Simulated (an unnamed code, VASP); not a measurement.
## TaF3 in VASP and in the unnamed code

```
Ta F
1.0
     3.90120    0.00000    0.00000
     0.00000    3.90120    0.00000
     0.00000    0.00000    3.90120
Ta F
1 3
Direct
  0.00000 0.00000 0.00000
  0.00000 0.00000 0.50000
  0.00000 0.50000 0.00000
  0.50000 0.00000 0.00000
```

Alike in both runs: task relaxation of cell and atoms; functional PBE; k mesh 7 × 7 × 7; occupations fermi-dirac, width 0.05 eV; no spin polarisation; Hubbard terms Ta d U = 4.0 eV.

```csv
,VASP,unnamed code
version,VASP 6.6.1,unnamed code
potentials or method,"VASP PAW PBE potentials, release 64 (Ta_pv, F)",unnamed-code PAW
plane-wave cutoff (eV),600,420
valence electrons in the cell,32,34
```

```tsv
	VASP	unnamed code	unnamed code less VASP
gap on the k mesh at the Fermi level, each at its own relaxed structure (eV)	none	none	-
relaxed volume (Å³/atom)	18.15	17.86	-0.297
relaxed length of the cell vector where the two differ most in proportion (Å)	4.172	4.149	-0.0229
```

The programs project onto different local orbitals, so the same U acts differently, and such runs can settle in different states. A gap of «none» marks a metal or a gap that the smearing closes. VASP's potentials hold 32 valence electrons a cell and the unnamed code's 34, so a difference there can come from the potentials and not from the codes.

Neither program's run includes spin-orbit coupling. Noted on VASP's run: the volume moved by over 15 %. Noted on the unnamed code's run: the volume moved by over 15 %; the plane-wave basis is chosen anew once the cell has moved, so the energies of steps on either side of that aren't comparable.

Cost of the runs:

|  | VASP | unnamed code |
| --- | --- | --- |
| wall time | not given | 13 s |
| run on | 1 core | 2 threads |
| processor | AMD EPYC 7R13 | Arm Neoverse V1 |
| launch command | `mpirun -np 1 vasp_std > vasp.out` | `dft run input.yaml --threads 2 --pin off --max-ram 5632MiB --backend cpu --events-out ev --progress --plain --runs-dir out` |

Each time is that of a single run on a shared host, so it is rough. The unnamed code's time covers its whole relaxation, of 10 steps. The unnamed code was a development build.
